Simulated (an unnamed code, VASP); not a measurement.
# HfO2: VASP and the unnamed code over several settings

```
CELL_PARAMETERS angstrom
5.08365 0.00000 0.00000
0.00000 5.15090 0.00000
-0.85290 0.00000 5.17887
ATOMIC_POSITIONS crystal
Hf 0.27550 0.46030 0.70800
Hf 0.72450 0.96030 0.79200
Hf 0.72450 0.53970 0.29200
Hf 0.27550 0.03970 0.20800
O 0.07420 0.16840 0.84670
O 0.92580 0.66840 0.65330
O 0.92580 0.83160 0.15330
O 0.07420 0.33160 0.34670
O 0.44870 0.74190 0.98010
O 0.55130 0.24190 0.51990
O 0.55130 0.25810 0.01990
O 0.44870 0.75810 0.48010
```

Single points on this cell with VASP 6.6.1 and the unnamed code. Each row is one pair of runs. Alike in all rows: spin: off; k mesh: 5 × 5 × 5; smearing: fermi-dirac, width 0.05 eV; VASP's potentials, cutoff: VASP PAW PBE potentials, release 64 (Hf_pv, O), 520 eV.

| level | unnamed code's potentials, cutoff | gap on the k mesh at the Fermi level (eV), VASP | gap on the k mesh at the Fermi level (eV), the unnamed code | least direct gap on the mesh (eV), VASP | least direct gap on the mesh (eV), the unnamed code |
| --- | --- | --- | --- | --- | --- |
| PBEsol | PseudoDojo standard (PBEsol files), 1143 eV | 4.13 | 4.18 | 4.19 | 4.24 |
| PBEsol+D3(BJ) | unnamed-code PAW, 420 eV | 4.13 | 4.16 | 4.19 | 4.22 |
| PBE+D4 | unnamed-code PAW, 420 eV | 4.24 | 4.27 | 4.30 | 4.33 |

Gap on the k mesh at the fermi level (eV): the two programs differ by at most 0.049; least direct gap on the mesh (eV): the two programs differ by at most 0.05.

VASP's potentials hold 88 valence electrons a cell and the unnamed code's 96; VASP's potentials hold 88 valence electrons a cell and the unnamed code's 152, so a difference there can come from the potentials and not from the codes.

Spin-orbit coupling is off throughout. Noted on the unnamed code's runs: odd divisions of the mesh miss points on the zone boundary, where band edges often lie, so the gap on the mesh can be too wide.

Wall times: PBE+D4 single point in the unnamed code, 9.9 s on 2 threads; PBEsol+D3(BJ) single point in the unnamed code, 17 s on 2 threads; PBEsol single point in the unnamed code, 43 s on 2 threads. They ran on various Arm Neoverse and Intel Xeon processors. The hosts were shared with other jobs. The unnamed code was a development build.
